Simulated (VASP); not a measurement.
# Pd3PtS8 (P-3m1) in VASP: single point with PBE

Aim: the single point of Pd3PtS8 with PBE.

Program: VASP 6.6.1. These are calculated values, not measurements. Logs are shortened: lines on timing, memory, paths and dates and some standing lists are left out, and cuts for length are marked.

## (1) The cell of the first run

It takes space group P-3m1 (No. 164, trigonal). The conventional cell has a = 3.562 Å, b = 3.562 Å, c = 25.019 Å, α = 90.00°, β = 90.00°, γ = 120.00°. Pd (site symmetry 3m) has 6 S at 2.40 Å within 3.2 Å. Pd (site symmetry -3m) has 6 S at 2.40 Å within 3.2 Å. Pt (site symmetry -3m) has 6 S at 2.40 Å within 3.2 Å. S (site symmetry 3m) has 3 Pt at 2.40 Å and 3 S at 3.21 Å within 3.3 Å. Within 3.3 Å of S (site symmetry 3m) lie 3 Pd at 2.40 Å and 3 S at 3.21 Å. S (site symmetry 3m) has 3 Pd at 2.40 Å and 3 S at 3.21 Å within 3.3 Å. Within 3.3 Å of S (site symmetry 3m) lie 3 Pd at 2.40 Å and 3 S at 3.21 Å.

## (2) Single point, PBE

File INCAR:

```
ALGO     = Normal         # electronic algorithm
EDIFF    = 1E-7           # SCF threshold, eV
ENCUT    = 520            # plane-wave cutoff, eV
GGA      = PE             # functional
ISIF     = 2              # what is computed and relaxed
ISMEAR   = 0              # smearing method
LASPH    = T              # aspherical terms in the spheres
LCHARG   = T              # write CHGCAR
LELF     = T              # ELF
LREAL    = F              # projectors in reciprocal space
LVHAR    = T            
LWAVE    = F              # write WAVECAR
NBANDS   = 56             # bands
NELM     = 100            # most SCF steps
PREC     = Accurate       # precision mode
SIGMA    = 0.02           # smearing width, eV
```

File KPOINTS:

```
k-points
0
Gamma
  12 12 2
```

File POSCAR:

```
Pd3PtS8
1.0
    3.5619732122      0.0000000000      0.0000000000
   -1.7809866061      3.0847592894      0.0000000000
    0.0000000000      0.0000000000     25.0186289000
Pd Pt S
3 1 8
Direct
    0.0000000000      0.0000000000      0.2517410000
    0.0000000000      0.0000000000      0.5000000000
    0.0000000000      0.0000000000      0.7482590000
    0.0000000000      0.0000000000      0.0000000000
    0.3333333333      0.6666666667      0.0493870000
    0.3333333333      0.6666666667      0.3011130000
    0.3333333333      0.6666666667      0.5493780000
    0.3333333333      0.6666666667      0.7976360000
    0.6666666667      0.3333333333      0.2023640000
    0.6666666667      0.3333333333      0.4506220000
    0.6666666667      0.3333333333      0.6988870000
    0.6666666667      0.3333333333      0.9506130000
```

Potentials or basis: VASP PAW PBE potentials, release 64 (Pd, Pt, S).

Started as:

```bash
$ cat potpaw_PBE.64/Pd/POTCAR potpaw_PBE.64/Pt/POTCAR potpaw_PBE.64/S/POTCAR > POTCAR
$ mpirun -np 1 vasp_std > vasp.out
```

OUTCAR:

```text
EDIFF = 1E-7
   ENCUT = 520
   GGA = PE
   ISIF = 2
   ISMEAR = 0
   LASPH = T
   LREAL = F
   NELM = 100
   PREC = Accurate

 ion  position               nearest neighbor table
   1  0.000  0.000  0.252-   6 2.40   6 2.40   6 2.40   9 2.40   9 2.40   9 2.40
   2  0.000  0.000  0.500-   7 2.40  10 2.40  10 2.40   7 2.40  10 2.40   7 2.40
   3  0.000  0.000  0.748-  11 2.40  11 2.40  11 2.40   8 2.40   8 2.40   8 2.40
   4  0.000  0.000  0.000-   5 2.40  12 2.40  12 2.40   5 2.40  12 2.40   5 2.40
   5  0.333  0.667  0.049-   4 2.40   4 2.40   4 2.40
   6  0.333  0.667  0.301-   1 2.40   1 2.40   1 2.40
   7  0.333  0.667  0.549-   2 2.40   2 2.40   2 2.40
   8  0.333  0.667  0.798-   3 2.40   3 2.40   3 2.40
   9  0.667  0.333  0.202-   1 2.40   1 2.40   1 2.40
  10  0.667  0.333  0.451-   2 2.40   2 2.40   2 2.40
  11  0.667  0.333  0.699-   3 2.40   3 2.40   3 2.40
  12  0.667  0.333  0.951-   4 2.40   4 2.40   4 2.40

  LATTYP: Found a hexagonal cell.
 ALAT       =     3.5619732122
 C/A-ratio  =     7.0238116374

  Lattice vectors:

 A1 = (   3.5619732122,   0.0000000000,   0.0000000000)
 A2 = (  -1.7809866061,   3.0847592894,   0.0000000000)
 A3 = (   0.0000000000,   0.0000000000,  25.0186289000)

Analysis of symmetry for initial positions (statically):
=====================================================================
 Subroutine PRICEL returns:
 Original cell was already a primitive cell.

 Routine SETGRP: Setting up the symmetry group for a
 hexagonal supercell.

 Subroutine GETGRP returns: Found 12 space group operations
 (whereof 12 operations were pure point group operations)
 out of a pool of 24 trial point group operations.

The static configuration has the point symmetry D_3d.

Analysis of symmetry for dynamics (positions and initial velocities):
=====================================================================
 Subroutine PRICEL returns:
 Original cell was already a primitive cell.

 Routine SETGRP: Setting up the symmetry group for a
 hexagonal supercell.

 Subroutine GETGRP returns: Found 12 space group operations
 (whereof 12 operations were pure point group operations)
 out of a pool of 24 trial point group operations.

The dynamic configuration has the point symmetry D_3d.

 Subroutine INISYM returns: Found 12 space group operations
 (whereof 12 operations are pure point group operations),
 and found     1 'primitive' translations

----------------------------------------------------------------------------------------

                                     Primitive cell

  volume of cell :     274.9004

  direct lattice vectors                    reciprocal lattice vectors
     3.561973212  0.000000000  0.000000000     0.280743268  0.162087201  0.000000000
    -1.780986606  3.084759289  0.000000000     0.000000000  0.324174403  0.000000000
     0.000000000  0.000000000 25.018628900     0.000000000  0.000000000  0.039970216

  length of vectors
     3.561973212  3.561973212 25.018628900     0.324174403  0.324174403  0.039970216

  position of ions in fractional coordinates (direct lattice)
     0.000000000  0.000000000  0.251741000
     0.000000000  0.000000000  0.500000000
     0.000000000  0.000000000  0.748259000
     0.000000000  0.000000000  0.000000000
     0.333333333  0.666666667  0.049387000
     0.333333333  0.666666667  0.301113000
     0.333333333  0.666666667  0.549378000
     0.333333333  0.666666667  0.797636000
     0.666666667  0.333333333  0.202364000
     0.666666667  0.333333333  0.450622000
     0.666666667  0.333333333  0.698887000
     0.666666667  0.333333333  0.950613000

  ion indices of the primitive-cell ions
   primitive index   ion index
                 1           1
                 2           2
                 3           3
                 4           4
                 5           5
                 6           6
                 7           7
                 8           8
                 9           9
                10          10
                11          11
                12          12

----------------------------------------------------------------------------------------

 KPOINTS: k-points

Automatic generation of k-mesh.
 Grid dimensions read from file:
 generate k-points for:   12   12    2

 Generating k-lattice:

  Cartesian coordinates                     Fractional coordinates (reciprocal lattice)
     0.023395272  0.013507267  0.000000000     0.083333333 -0.000000000  0.000000000
     0.000000000  0.027014534  0.000000000     0.000000000  0.083333333  0.000000000
     0.000000000  0.000000000  0.019985108     0.000000000  0.000000000  0.500000000

  Length of vectors
     0.027014534  0.027014534  0.019985108

  Shift w.r.t. Gamma in fractional coordinates (k-lattice)
     0.000000000  0.000000000  0.000000000

 Subroutine IBZKPT returns following result:
 ===========================================

 Found     38 irreducible k-points:

 Following reciprocal coordinates:
            Coordinates               Weight
  0.000000  0.000000  0.000000      1.000000
  0.083333  0.000000  0.000000      6.000000
  0.166667  0.000000  0.000000      6.000000
  0.250000 -0.000000  0.000000      6.000000
  0.333333 -0.000000  0.000000      6.000000
  0.416667 -0.000000  0.000000      6.000000
[... 16 lines left out ...]
  0.250000 -0.000000  0.500000      6.000000
  0.333333 -0.000000  0.500000      6.000000
 [... further k-points ...]
   k-points           NKPTS =     38   k-points in BZ     NKDIM =     38   number of bands    NBANDS=     56
   number of dos      NEDOS =    301   number of ions     NIONS =     12
   total plane-waves  NPLWV = 150528
   dimension x,y,z NGX =    28 NGY =   28 NGZ =  192
   dimension x,y,z NGXF=    56 NGYF=   56 NGZF=  384
   ions per type =               3   1   8
   NGX,Y,Z   is equivalent  to a cutoff of  13.07, 13.07, 12.76 a.u.
   NGXF,Y,Z  is equivalent  to a cutoff of  26.14, 26.14, 25.52 a.u.
 SYSTEM =  unknown system
   PREC   = accura    normal or accurate (medium, high low for compatibility)
   ISTART =      0    job   : 0-new  1-cont  2-samecut
   ICHARG =      2    charge: 1-file 2-atom 10-const
   ISPIN  =      1    spin polarized calculation?
   LNONCOLLINEAR =      F non collinear calculations
   LSORBIT =      F    spin-orbit coupling
   LASPH  =      T    aspherical Exc in radial PAW
   ENCUT  =  520.0 eV  38.22 Ry    6.18 a.u.   6.62  6.62 46.52*2*pi/ulx,y,z
   NELM   =    100;   NELMIN=  2; NELMDL= -5     # of ELM steps
   EDIFF  = 0.1E-06   stopping-criterion for ELM
   LREAL  =      F    real-space projection
   EDIFFG = 0.1E-05   stopping-criterion for IOM
   NSW    =      0    number of steps for IOM
   IBRION =     -1    ionic relax: 0-MD 1-quasi-New 2-CG
   NFREE  =      0    steps in history (QN), initial steepest desc. (CG)
   ISIF   =      2    stress and relaxation
   ISYM   =      2    0-nonsym 1-usesym 2-fastsym
   POTIM  = 0.5000    time-step for ionic-motion
   TEBEG  =    0.0;   TEEND  =   0.0 temperature during run
   PSTRESS=    0.0 pullay stress
   NELECT =      88.0000    total number of electrons
   NUPDOWN=      -1.0000    fix difference up-down
   EMIN   =  10.00;   EMAX   =-10.00  energy-range for DOS
   EFERMI =   0.00;   METHOD = LEGACY
   ISMEAR =     0;   SIGMA  =   0.02  broadening in eV -4-tet -1-fermi 0-gaus
   EFERMI_NEDOS =   21; number of points for ismear=-14 and -15
   IALGO  =     38    algorithm
   IMIX   =      4    mixing-type and parameters
     AMIX     =   0.40;   BMIX     =  1.00
     AMIX_MAG =   1.60;   BMIX_MAG =  1.00
  volume/ion in A,a.u.               =      22.91       154.59
  Fermi-wavevector in a.u.,A,eV,Ry     =   1.119895  2.116294 17.063943  1.254164
  Thomas-Fermi vector in A             =   2.256537
   LORBIT       =      0    0 simple, 1 ext, 2 COOP (PROOUT), +10 PAW based schemes
   GGA     = PE    functional components
   LHFCALC =     F    Hartree Fock is set to
   AEXX    =    0.0000 exact exchange contribution
   IVDW    =     0    specifies the selected vdW correction
   LEPSILON=     F    determine dielectric tensor
   LRPA    =     F    only Hartree local field effects (RPA)
 non-spin polarized calculation
 Gauss-broadening in eV      SIGMA  =   0.02
  energy-cutoff  :      520.00
  volume of cell :      274.90
 maximum number of plane-waves:      7485
 NGX is ok and might be reduce to    28
   NGX = 13   NGY = 13   NGZ = 93

 number of electron      88.0000006 magnetization

 Free energy of the ion-electron system (eV)
  ---------------------------------------------------
  ext. energy  EPLUGINS =         0.00000000
  ---------------------------------------------------
  free energy    TOTEN  =       -57.44439845 eV

  energy without entropy =      -57.44439845  energy(sigma->0) =      -57.44439845

 E-fermi :   3.4953     XC(G=0):  -9.1131

 val. band max:        3.3806722844   @ k =   0.1667   0.0000   0.5000
 cond. band min:       4.2548418225   @ k =   0.2500  -0.0000   0.5000
 fundamental gap:      0.8741695381
 Fermi energy:         3.4953263297

 k-point     1 :       0.0000    0.0000    0.0000
  band No.  band energies     occupation
      1     -10.8506      2.00000
      2     -10.2649      2.00000
      3     -10.2481      2.00000
      4     -10.2289      2.00000
      5      -8.6640      2.00000
      6      -8.4768      2.00000
[... 48 lines left out ...]
     55       9.4567      0.00000
     56       9.5252      0.00000

 k-point     2 :       0.0833    0.0000    0.0000
  band No.  band energies     occupation
      1     -10.7649      2.00000
      2     -10.1914      2.00000
      3     -10.1748      2.00000
      4     -10.1557      2.00000
      5      -8.6825      2.00000
      6      -8.4817      2.00000
[... 48 lines left out ...]
     55       9.7733      0.00000
     56       9.9020      0.00000
[... 1237 lines left out ...]
     55      10.1169      0.00000
     56      10.2103      0.00000

 k-point    24 :       0.3333   -0.0000    0.5000
  band No.  band energies     occupation
      1      -9.7215      2.00000
      2      -9.2968      2.00000
      3      -9.2838      2.00000
      4      -9.2692      2.00000
      5      -8.8715      2.00000
      6      -8.5570      2.00000
[... 48 lines left out ...]
     55       9.6867      0.00000
     56       9.8345      0.00000

 [... further k-points ...]
[... 5 lines left out ...]
  --------------------------------------------------------------------------------------
  -------------------------------------------------------------------------------------
  Total       -0.5287003     -0.5287003     -0.2938791      0.0000000     -0.0000000      0.0000000
  in kB       -3.0813758     -3.0813758     -1.7127890      0.0000000     -0.0000000      0.0000000
  external PRESSURE =      -2.6251802 kB  Pullay stress =       0.0000000 kB

 VOLUME and BASIS-vectors are now :
 -----------------------------------------------------------------------------
  energy-cutoff  :      520.00
  volume of cell :      274.90
      direct lattice vectors                 reciprocal lattice vectors
     3.561973212  0.000000000  0.000000000     0.280743268  0.162087201  0.000000000
    -1.780986606  3.084759289  0.000000000     0.000000000  0.324174403  0.000000000
     0.000000000  0.000000000 25.018628900     0.000000000  0.000000000  0.039970216

 POSITION                                       TOTAL-FORCE (eV/Angst)
 -----------------------------------------------------------------------------------
      0.00000      0.00000      6.29821         0.000000      0.000000      0.001089
      0.00000      0.00000     12.50931         0.000000      0.000000      0.000000
      0.00000      0.00000     18.72041        -0.000000      0.000000     -0.001089
      0.00000      0.00000      0.00000         0.000000      0.000000      0.000000
     -0.00000      2.05651      1.23560         0.000000     -0.000000     -0.038070
     -0.00000      2.05651      7.53343        -0.000000     -0.000000     -0.026237
     -0.00000      2.05651     13.74468        -0.000000      0.000000     -0.026678
     -0.00000      2.05651     19.95576         0.000000      0.000000     -0.025615
      1.78099      1.02825      5.06287         0.000000     -0.000000      0.025615
      1.78099      1.02825     11.27394         0.000000     -0.000000      0.026678
      1.78099      1.02825     17.48519         0.000000      0.000000      0.026237
      1.78099      1.02825     23.78303        -0.000000      0.000000      0.038070
 -----------------------------------------------------------------------------------
    total drift:                               -0.000000      0.000000      0.000000

  FREE ENERGIE OF THE ION-ELECTRON SYSTEM (eV)
  ---------------------------------------------------
  free  energy   TOTEN  =       -57.4443984526 eV

  energy  without entropy=      -57.4443984526  energy(sigma->0) =      -57.44439845
```

Run time: 12 min. Hardware: 1 thread of Intel Xeon 6975P-C (Granite Rapids), shared host; peak memory 0.68 GiB.

Results:

| Property | Result |
| --- | --- |
| Free energy | -57.4444 eV |
| Pressure | -0.3 GPa |
| Largest force | 0.038 eV/Å |
| Band gap on the k mesh | 0.87 eV (least direct gap 1.02 eV) |

Forces in eV/Å, atoms in the order of the input:
```
Pd   0.000  0.000  0.001
Pd   0.000  0.000  0.000
Pd   0.000  0.000 -0.001
Pt   0.000  0.000  0.000
S    0.000  0.000 -0.038
S    0.000  0.000 -0.026
S    0.000  0.000 -0.027
S    0.000  0.000 -0.026
S    0.000  0.000  0.026
S    0.000  0.000  0.027
S    0.000  0.000  0.026
S    0.000  0.000  0.038
```

Stress tensor (GPa, compression positive):
```
-0.31  0.00  0.00
 0.00 -0.31  0.00
 0.00  0.00 -0.17
```

Levels at points of the mesh, in eV from the valence-band top:
```tsv
k point	band 42	band 43	band 44	band 45	band 46	band 47
(0.00, 0.00, 0.00)	-0.22	-0.22	-0.22	2.32	2.32	2.33
(0.50, 0.00, 0.00)	-1.52	-1.42	-1.26	1.80	1.85	1.89
(0.00, 0.00, 0.50)	-0.22	-0.22	-0.22	2.32	2.32	2.33
(0.50, 0.00, 0.50)	-1.58	-1.37	-1.28	1.80	1.84	1.89
```

Caveat: spin-orbit coupling is left out, which moves the levels of the heavy elements; this functional lacks dispersion, which binds layers or chains, so the pressure and a relaxed spacing across them are unreliable. A k mesh can miss the band edges.
